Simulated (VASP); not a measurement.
# Li in VASP: a series of runs, part 2 of 2

VASP 6.6.1.

## 4. Electric field gradients, PBE (equal xx and yy strain of +3 %)

File INCAR:

```
PREC = Accurate ; ENCUT = 650
EDIFF = 1E-8 ; ISMEAR = -1
SIGMA = 0.08 ; LREAL = F
LASPH = T ; NELM = 120
ALGO = Normal ; ISIF = 2
LWAVE = F ; LCHARG = F
GGA = PE ; LEFG = T
NBANDS = 8 ; GGA_COMPAT = F
```

File KPOINTS:

```
Automatic mesh
0
Gamma
  13 13 13
```

File POSCAR:

```
Li
1.0
    0.0000000000      2.2680600000      2.2020000000
    2.2680600000      0.0000000000      2.2020000000
    2.2680600000      2.2680600000      0.0000000000
Li
1
Direct
    0.0000000000      0.0000000000      0.0000000000
```

Potentials or basis: VASP PAW PBE potentials, release 64 (Li_sv).

Run with:

```bash
cat potpaw_PBE.64/Li_sv/POTCAR > POTCAR
mpirun -np 1 vasp_std > vasp.out
```

OUTCAR:

```text
PREC = Accurate
   ENCUT = 650
   EDIFF = 1E-8
   ISMEAR = -1
   LREAL = F
   LASPH = T
   NELM = 120
   ISIF = 2
   GGA = PE

 ion  position               nearest neighbor table
   1  0.000  0.000  0.000-

  LATTYP: Found a body centered tetragonal cell.
 ALAT       =     3.2075212123
 C/A-ratio  =     1.3730228761

  Lattice vectors:

 A1 = (   0.0000000000,  -2.2680600000,  -2.2020000000)
 A2 = (   0.0000000000,   2.2680600000,  -2.2020000000)
 A3 = (   2.2680600000,   0.0000000000,   2.2020000000)
[... 468 lines left out ...]
    total drift:                               -0.000000     -0.000000     -0.000000

  FREE ENERGIE OF THE ION-ELECTRON SYSTEM (eV)
  ---------------------------------------------------
  free  energy   TOTEN  =        -1.8990616819 eV

  energy  without entropy=       -1.8865562322  energy(sigma->0) =       -1.89280896

 Electric field gradients (V/A^2)
---------------------------------------------------------------------
 ion       V_xx      V_yy      V_zz      V_xy      V_xz      V_yz
---------------------------------------------------------------------
   1      -0.009    -0.009     0.017     0.001     0.003     0.003
---------------------------------------------------------------------

 Electric field gradients after diagonalization (V/A^2)
 (convention: |V_zz| > |V_xx| > |V_yy|)
----------------------------------------------------------------------
 ion       V_xx      V_yy      V_zz     asymmetry (V_yy - V_xx)/ V_zz
----------------------------------------------------------------------
   1      -0.010    -0.008     0.018       0.112
----------------------------------------------------------------------

           NMR quadrupolar parameters

 Cq : quadrupolar parameter    Cq=e*Q*V_zz/h
 eta: asymmetry parameters     (V_yy - V_xx)/ V_zz
 Q  : nuclear electric quadrupole moment in mb (millibarn)
----------------------------------------------------------------------
 ion       Cq(MHz)       eta       Q (mb)
----------------------------------------------------------------------
   1       0.000       0.112       1.000
----------------------------------------------------------------------
```

OSZICAR:

```text
N       E                     dE             d eps       ncg     rms          rms(c)
DAV:   1     0.187519620017E+00    0.18752E+00   -0.81368E+02  3136   0.300E+02
DAV:   2    -0.185501425054E+01   -0.20425E+01   -0.19879E+01  4488   0.374E+01
DAV:   3    -0.190016343417E+01   -0.45149E-01   -0.45024E-01  3688   0.437E+00
DAV:   4    -0.190094007868E+01   -0.77664E-03   -0.77643E-03  4848   0.471E-01
DAV:   5    -0.190094189224E+01   -0.18136E-05   -0.18136E-05  3864   0.211E-02    0.305E-01
DAV:   6    -0.189978046297E+01    0.11614E-02   -0.25280E-04  5216   0.741E-02    0.174E-01
DAV:   7    -0.189906067003E+01    0.71979E-03   -0.60333E-04  4968   0.102E-01    0.258E-02
DAV:   8    -0.189906369916E+01   -0.30291E-05   -0.81112E-06  3736   0.206E-02    0.171E-03
DAV:   9    -0.189906233851E+01    0.13606E-05   -0.34340E-07  5432   0.466E-03    0.383E-04
DAV:  10    -0.189906168718E+01    0.65133E-06   -0.32850E-08  3584   0.113E-03    0.165E-04
DAV:  11    -0.189906168194E+01    0.52402E-08   -0.19732E-09  2456   0.398E-04
   1 F= -.18990617E+01 E0= -.18928090E+01  d E =-.125054E-01
```

stdout:

```text
POSCAR found type information on POSCAR Li
 POSCAR found :  1 types and       1 ions
 scaLAPACK will be used
 LDA part: xc-table for (Slater+PW92), standard interpolation
 POSCAR, INCAR and KPOINTS ok, starting setup
 FFT: planning ... GRIDC
 FFT: planning ... GRID_SOFT
 FFT: planning ... GRID
 WAVECAR not read
 entering main loop
ion   1
```

Wall time 30 s (1 thread of Intel Xeon Platinum 8375C at 2.90GHz (Ice Lake), shared host); peak memory 0.17 GiB.

Results:

```yaml
Free_energy: -1.8991 eV
Pressure: -1.4 GPa
Band_gap_on_the_k_mesh: zero (an odd number of electrons rules out a gap without spin polarisation)
Largest_electric_field_gradient_by_atom: under 0.05 V/Å² on every atom
```

Caveat: the cell differs from its parent crystal (equal xx and yy strain of +3 %).

## 5. Electric field gradients, PBE (equal xy, yz and zx shear strains of -2 %)

File INCAR:

```
PREC     = Accurate       # precision mode
ENCUT    = 650            # plane-wave cutoff, eV
EDIFF    = 1E-8           # SCF threshold, eV
ISMEAR   = -1             # smearing method
SIGMA    = 0.08           # smearing width, eV
LREAL    = False          # projectors in reciprocal space
LASPH    = True           # aspherical terms in the spheres
NELM     = 120            # most SCF steps
ALGO     = Normal         # electronic algorithm
ISIF     = 2              # what is computed and relaxed
LWAVE    = False          # write WAVECAR
LCHARG   = False          # write CHGCAR
GGA      = PE             # functional
LEFG     = True         
NBANDS   = 8              # bands
GGA_COMPAT= False
```

KPOINTS is that of step 4.

File POSCAR:

```
Li
1.0
   -0.0440400000      2.1799800000      2.1799800000
    2.1799800000     -0.0440400000      2.1799800000
    2.1799800000      2.1799800000     -0.0440400000
Li
1
Direct
    0.0000000000      0.0000000000      0.0000000000
```

Potentials or basis: VASP PAW PBE potentials, release 64 (Li_sv).

Run with:

```bash
cat potpaw_PBE.64/Li_sv/POTCAR > POTCAR
mpirun -np 1 vasp_std > vasp.out
```

OUTCAR:

```text
PREC = Accurate
   ENCUT = 650
   EDIFF = 1E-8
   ISMEAR = -1
   LREAL = False
   LASPH = True
   NELM = 120
   ISIF = 2
   GGA = PE

 ion  position               nearest neighbor table
   1  0.000  0.000  0.000-

  LATTYP: Found a trigonal (rhomboedric) cell.
 ALAT       =     3.0832718210
 COS(alpha) =     0.4797000918

  Lattice vectors:

 A1 = (  -0.0440400000,   2.1799800000,   2.1799800000)
 A2 = (   2.1799800000,  -0.0440400000,   2.1799800000)
 A3 = (   2.1799800000,   2.1799800000,  -0.0440400000)

Analysis of symmetry for initial positions (statically):
=====================================================================
 Subroutine PRICEL returns:
 Original cell was already a primitive cell.

 Routine SETGRP: Setting up the symmetry group for a
[... 446 lines left out ...]
  in kB       -8.4378104     -8.4378104     -8.4378104      1.3624472      1.3624472      1.3624472
  external PRESSURE =      -8.4378104 kB  Pullay stress =       0.0000000 kB

 VOLUME and BASIS-vectors are now :
 -----------------------------------------------------------------------------
  energy-cutoff  :      650.00
  volume of cell :       21.35
      direct lattice vectors                 reciprocal lattice vectors
    -0.044040000  2.179980000  2.179980000    -0.222524060  0.227112185  0.227112185
     2.179980000 -0.044040000  2.179980000     0.227112185 -0.222524060  0.227112185
     2.179980000  2.179980000 -0.044040000     0.227112185  0.227112185 -0.222524060

 POSITION                                       TOTAL-FORCE (eV/Angst)
 -----------------------------------------------------------------------------------
      0.00000      0.00000      0.00000        -0.000000      0.000000     -0.000000
 -----------------------------------------------------------------------------------
    total drift:                               -0.000000     -0.000000     -0.000000

  FREE ENERGIE OF THE ION-ELECTRON SYSTEM (eV)
  ---------------------------------------------------
  free  energy   TOTEN  =        -1.9064563886 eV

  energy  without entropy=       -1.8942217040  energy(sigma->0) =       -1.90033905

 Electric field gradients (V/A^2)
---------------------------------------------------------------------
 ion       V_xx      V_yy      V_zz      V_xy      V_xz      V_yz
---------------------------------------------------------------------
   1      -0.000    -0.000     0.000     0.074     0.074     0.074
---------------------------------------------------------------------

 Electric field gradients after diagonalization (V/A^2)
 (convention: |V_zz| > |V_xx| > |V_yy|)
----------------------------------------------------------------------
 ion       V_xx      V_yy      V_zz     asymmetry (V_yy - V_xx)/ V_zz
----------------------------------------------------------------------
   1      -0.074    -0.074     0.149       0.000
----------------------------------------------------------------------

           NMR quadrupolar parameters

 Cq : quadrupolar parameter    Cq=e*Q*V_zz/h
 eta: asymmetry parameters     (V_yy - V_xx)/ V_zz
 Q  : nuclear electric quadrupole moment in mb (millibarn)
----------------------------------------------------------------------
 ion       Cq(MHz)       eta       Q (mb)
----------------------------------------------------------------------
   1       0.000       0.000       1.000
----------------------------------------------------------------------
```

Run time: 40 s. Hardware: 1 thread of Intel Xeon Platinum 8375C at 2.90GHz (Ice Lake), shared host; peak memory 0.17 GiB.

What came out:

```
Free energy                             : -1.9065 eV
Pressure                                : -0.8 GPa
Band gap on the k mesh                  : zero (an odd number of electrons rules out a gap without spin polarisation)
Largest electric field gradient by atom : Li +0.15 V/Å²
```

Stress tensor (GPa, compression positive):
```
-0.84  0.14  0.14
 0.14 -0.84  0.14
 0.14  0.14 -0.84
```

Levels at points of the mesh, in eV from the Fermi level:
| k point | band 1 | band 2 | band 3 | band 4 | band 5 | band 6 | band 7 |
| --- | --- | --- | --- | --- | --- | --- | --- |
| (0.00, 0.00, 0.00) | -46.63 | -3.51 | 13.61 | 13.61 | 14.18 | 17.33 | 17.33 |

Caveat: the cell differs from its parent crystal (equal xy, yz and zx shear strains of -2 %); without QUAD_EFG the Cq values of the log hold for a quadrupole moment of 1 mb, not for the nuclei.

## 6. Electric field gradients, PBE (equal xy, yz and zx shear strains of +1 %)

File INCAR:

```
SYSTEM = Li
ALGO = Normal ; EDIFF = 1E-8
ENCUT = 650 ; GGA = PE
GGA_COMPAT = .False. ; ISIF = 2
ISMEAR = -1 ; LASPH = .True.
LCHARG = .False. ; LEFG = .True.
LREAL = .False. ; LWAVE = .False.
NBANDS = 8 ; NELM = 120
PREC = Accurate ; SIGMA = 0.08
```

File KPOINTS:

```
k-points
0
Gamma
  13 13 13
  0 0 0
```

File POSCAR:

```
Li
1.0
    0.0220200000      2.2130100000      2.2130100000
    2.2130100000      0.0220200000      2.2130100000
    2.2130100000      2.2130100000      0.0220200000
Li
1
Direct
    0.0000000000      0.0000000000      0.0000000000
```

Potentials or basis: VASP PAW PBE potentials, release 64 (Li_sv).

Run with:

```bash
cat potpaw_PBE.64/Li_sv/POTCAR > POTCAR
mpirun -np 1 vasp_std > vasp.out
```

OUTCAR:

```text
SYSTEM = Li
   EDIFF = 1E-8
   ENCUT = 650
   GGA = PE
   ISIF = 2
   ISMEAR = -1
   LASPH = .True.
   LREAL = .False.
   NELM = 120
   PREC = Accurate

 ion  position               nearest neighbor table
   1  0.000  0.000  0.000-

  LATTYP: Found a trigonal (rhomboedric) cell.
 ALAT       =     3.1297462198
 COS(alpha) =     0.5099250056

  Lattice vectors:

 A1 = (   0.0220200000,   2.2130100000,   2.2130100000)
 A2 = (   2.2130100000,   0.0220200000,   2.2130100000)
 A3 = (   2.2130100000,   2.2130100000,   0.0220200000)

Analysis of symmetry for initial positions (statically):
=====================================================================
 Subroutine PRICEL returns:
 Original cell was already a primitive cell.

 Routine SETGRP: Setting up the symmetry group for a
 trigonal (rhombohedral) supercell.

 Subroutine GETGRP returns: Found 12 space group operations
 (whereof 12 operations were pure point group operations)
 out of a pool of 12 trial point group operations.

The static configuration has the point symmetry D_3d.

Analysis of symmetry for dynamics (positions and initial velocities):
=====================================================================
 Subroutine PRICEL returns:
 Original cell was already a primitive cell.

 Routine SETGRP: Setting up the symmetry group for a
 trigonal (rhombohedral) supercell.

 Subroutine GETGRP returns: Found 12 space group operations
 (whereof 12 operations were pure point group operations)
 out of a pool of 12 trial point group operations.

The dynamic configuration has the point symmetry D_3d.

[... 154 lines left out ...]
      2      -3.0138      2.00000
      3      14.0923      0.00000
      4      14.4176      0.00000
      5      14.4176      0.00000
      6      17.8148      0.00000
      7      18.2715      0.00000
      8      18.2715      0.00000
[... 243 lines left out ...]
 k-point    24 :       0.4615    0.1538   -0.0000
  band No.  band energies     occupation
      1     -46.1171      2.00000
      2       0.2403      1.92578
      3       4.5280      0.00000
      4      10.8498      0.00000
      5      11.0349      0.00000
      6      14.1698      0.00000
      7      19.3985      0.00000
      8      19.8536      0.00000

 [... further k-points ...]

------------------------ aborting loop because EDIFF is reached ----------------------------------------

  FORCE on cell =-STRESS in cart. coord.  units (eV):
  Direction    XX          YY          ZZ          XY          YZ          ZX
  --------------------------------------------------------------------------------------
  -------------------------------------------------------------------------------------
  Total       -0.1123849     -0.1123849     -0.1123849     -0.0084678     -0.0084678     -0.0084678
  in kB       -8.4327452     -8.4327452     -8.4327452     -0.6353763     -0.6353763     -0.6353763
  external PRESSURE =      -8.4327452 kB  Pullay stress =       0.0000000 kB

 VOLUME and BASIS-vectors are now :
 -----------------------------------------------------------------------------
  energy-cutoff  :      650.00
  volume of cell :       21.35
      direct lattice vectors                 reciprocal lattice vectors
     0.022020000  2.213010000  2.213010000    -0.229337079  0.227077601  0.227077601
     2.213010000  0.022020000  2.213010000     0.227077601 -0.229337079  0.227077601
     2.213010000  2.213010000  0.022020000     0.227077601  0.227077601 -0.229337079

 POSITION                                       TOTAL-FORCE (eV/Angst)
 -----------------------------------------------------------------------------------
      0.00000      0.00000      0.00000        -0.000000     -0.000000     -0.000000
 -----------------------------------------------------------------------------------
    total drift:                               -0.000000     -0.000000     -0.000000

  FREE ENERGIE OF THE ION-ELECTRON SYSTEM (eV)
  ---------------------------------------------------
  free  energy   TOTEN  =        -1.9068536579 eV

  energy  without entropy=       -1.8944716158  energy(sigma->0) =       -1.90066264

 Electric field gradients (V/A^2)
---------------------------------------------------------------------
 ion       V_xx      V_yy      V_zz      V_xy      V_xz      V_yz
---------------------------------------------------------------------
   1      -0.000     0.000     0.000    -0.040    -0.040    -0.040
---------------------------------------------------------------------

 Electric field gradients after diagonalization (V/A^2)
 (convention: |V_zz| > |V_xx| > |V_yy|)
----------------------------------------------------------------------
 ion       V_xx      V_yy      V_zz     asymmetry (V_yy - V_xx)/ V_zz
----------------------------------------------------------------------
   1       0.040     0.040    -0.081       0.000
----------------------------------------------------------------------

           NMR quadrupolar parameters

 Cq : quadrupolar parameter    Cq=e*Q*V_zz/h
 eta: asymmetry parameters     (V_yy - V_xx)/ V_zz
 Q  : nuclear electric quadrupole moment in mb (millibarn)
----------------------------------------------------------------------
 ion       Cq(MHz)       eta       Q (mb)
----------------------------------------------------------------------
   1      -0.000       0.000       1.000
----------------------------------------------------------------------
```

OSZICAR:

```text
N       E                     dE             d eps       ncg     rms          rms(c)
DAV:   1     0.226760200435E+00    0.22676E+00   -0.82764E+02  3696   0.303E+02
DAV:   2    -0.185630127204E+01   -0.20831E+01   -0.20350E+01  5264   0.377E+01
DAV:   3    -0.190791350171E+01   -0.51612E-01   -0.51420E-01  4320   0.431E+00
DAV:   4    -0.190869585562E+01   -0.78235E-03   -0.78234E-03  5760   0.473E-01
DAV:   5    -0.190869792150E+01   -0.20659E-05   -0.20659E-05  4520   0.202E-02    0.265E-01
DAV:   6    -0.190750821530E+01    0.11897E-02   -0.27124E-04  6096   0.710E-02    0.150E-01
DAV:   7    -0.190685545124E+01    0.65276E-03   -0.64714E-04  5736   0.102E-01    0.270E-02
DAV:   8    -0.190685368762E+01    0.17636E-05   -0.77119E-06  4480   0.191E-02    0.999E-04
DAV:   9    -0.190685374158E+01   -0.53968E-07   -0.25691E-07  6192   0.421E-03    0.377E-04
DAV:  10    -0.190685364894E+01    0.92648E-07   -0.30075E-08  4456   0.105E-03    0.190E-04
DAV:  11    -0.190685363729E+01    0.11643E-07   -0.18159E-09  2648   0.358E-04    0.422E-05
DAV:  12    -0.190685365581E+01   -0.18519E-07   -0.45848E-10  2352   0.190E-04    0.970E-06
DAV:  13    -0.190685365792E+01   -0.21074E-08   -0.16978E-10  2240   0.113E-04
   1 F= -.19068537E+01 E0= -.19006626E+01  d E =-.123820E-01
```

It took 40 s on 1 thread of Intel Xeon Platinum 8375C at 2.90GHz (Ice Lake), shared host; peak memory 0.17 GiB.

Results:

* Free energy: -1.9069 eV
* Pressure: -0.8 GPa
* Band gap on the k mesh: zero (an odd number of electrons rules out a gap without spin polarisation)
* Largest electric field gradient by atom: Li -0.08 V/Å²

Levels at points of the mesh, in eV from the Fermi level:
| k point | band 1 | band 2 | band 3 | band 4 | band 5 | band 6 |
| --- | --- | --- | --- | --- | --- | --- |
| (0.00, 0.00, 0.00) | -46.63 | -3.51 | 13.59 | 13.92 | 13.92 | 17.31 |

Caveat: the cell differs from its parent crystal (equal xy, yz and zx shear strains of +1 %); without QUAD_EFG the Cq values of the log hold for a quadrupole moment of 1 mb, not for the nuclei.

## 7. Overview

| cell | gap on the mesh (eV) | pressure (GPa) |
| --- | --- | --- |
| a = 3.130, b = 3.130, c = 3.145 Å, angles 59.8, 59.8, 60.3°, 1 atom | none | -1.1 |
| a = 3.161, b = 3.161, c = 3.208 Å, angles 59.5, 59.5, 61.0°, 1 atom | none | -1.4 |
| a = 3.083 Å, angles 61.3°, 1 atom | none | -0.8 |
| a = 3.130 Å, angles 59.3°, 1 atom | none | -0.8 |

Alike in all rows: task electric field gradients; level PBE; potentials or basis VASP PAW PBE potentials, release 64 (Li_sv); no spin polarisation; k mesh 13 × 13 × 13; cutoff (eV) 650; smearing fermi-dirac 0.08 eV.

Absolute energies hang on the potentials; compare differences alone.
